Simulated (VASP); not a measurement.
Here is a VASP 6.6.1 calculation.

The input INCAR:

```
  ALGO = Normal
  EDIFF = 1E-6
  ENCUT = 520
  GGA = PE
  ISIF = 2
  ISMEAR = 0
  LASPH = True
  LCHARG = True
  LELF = True
  LREAL = Auto
  LVHAR = True
  LWAVE = False
  NBANDS = 189
  NELM = 100
  PREC = Accurate
  SIGMA = 0.01
```

KPOINTS

```
k-points
0
Gamma
  2 2 2
```

File POSCAR:

```
Sn17S16
1.0
    0.0000000000      0.0000000000      8.9131338925
    0.0000000000     -8.0445141015     -4.4565669463
   11.4474430525      0.0000000000      0.0000000000
Sn S
17 16
Direct
    0.3670770819      0.3709480617      0.6156607524
    0.8711290202      0.3790519383      0.6156607524
    0.0895773562      0.8750000000      0.5896148827
    0.6259130527      0.8750000000      0.6293884137
    0.3770922233      0.1254899880      0.3882831451
    0.8785666402      0.1319206590      0.3914102583
    0.1266022353      0.6245100120      0.3882831451
    0.6216459813      0.6180793410      0.3914102583
    0.5700785081      0.1861990371      0.8694560499
    1.0079730135      0.1111563634      0.8727553293
    0.2588794710      0.5638009629      0.8694560499
    0.7718166500      0.6388436366      0.8727553293
    0.2437271688      0.3751105105      0.1318555617
    0.7436166584      0.3748894895      0.1318555617
   -0.0068528318      0.8750000000      0.1325218326
    0.5415147835      0.8750000000      0.1493845962
    0.2938955035      0.8750000000     -0.0268962038
    0.2017436481      0.3807833160      0.3597398967
    0.6959603321      0.3692166840      0.3597398967
    0.9404413579      0.8750000000      0.3619264642
    0.4528282350      0.8750000000      0.3657507909
    0.5512162239      0.1245657352      0.6487765428
    0.0350504230      0.1349005338      0.6394017923
    0.3016504887      0.6254342648      0.6487765428
    0.7751498892      0.6150994662      0.6394017923
    0.3160415363      0.1291293942      0.1635401759
    0.8456709118      0.1360230626      0.1595715159
    0.0619121422      0.6208706058      0.1635401759
    0.5846478492      0.6139769374      0.1595715159
    0.4220672359      0.3741934895      0.8439404360
    0.9228737464      0.3758065105      0.8439404360
    0.0977572013      0.8750000000      0.8140416417
    0.6752362631      0.8750000000      0.8571513359
```

Potentials or basis: VASP PAW PBE potentials, release 64 (Sn_d, S).

Launch:

```sh
$ cat potpaw_PBE.64/Sn_d/POTCAR potpaw_PBE.64/S/POTCAR > POTCAR
$ mpirun -np 1 vasp_std > vasp.out
```

(1) Estimate the band gap on the k mesh.

(2) What does it give for the largest force?

(3) Estimate the pressure.

Results:

(1) zero (bands 167 and 168 overlap by 0.17 eV).

(2) 0.017 eV/Å.

(3) 2.1 GPa.

Caveat: the k points lie up to 0.40 Å⁻¹ apart; the cell differs from its parent crystal (with an interstitial atom, then relaxed in part); spin-orbit coupling is left out, which moves the levels of the heavy elements.

The PBE single point behind this (33 atoms in its input) took 17 min of wall time on one MPI rank of AMD EPYC 9R45 (Zen 5). The host was shared, so the time is rough.
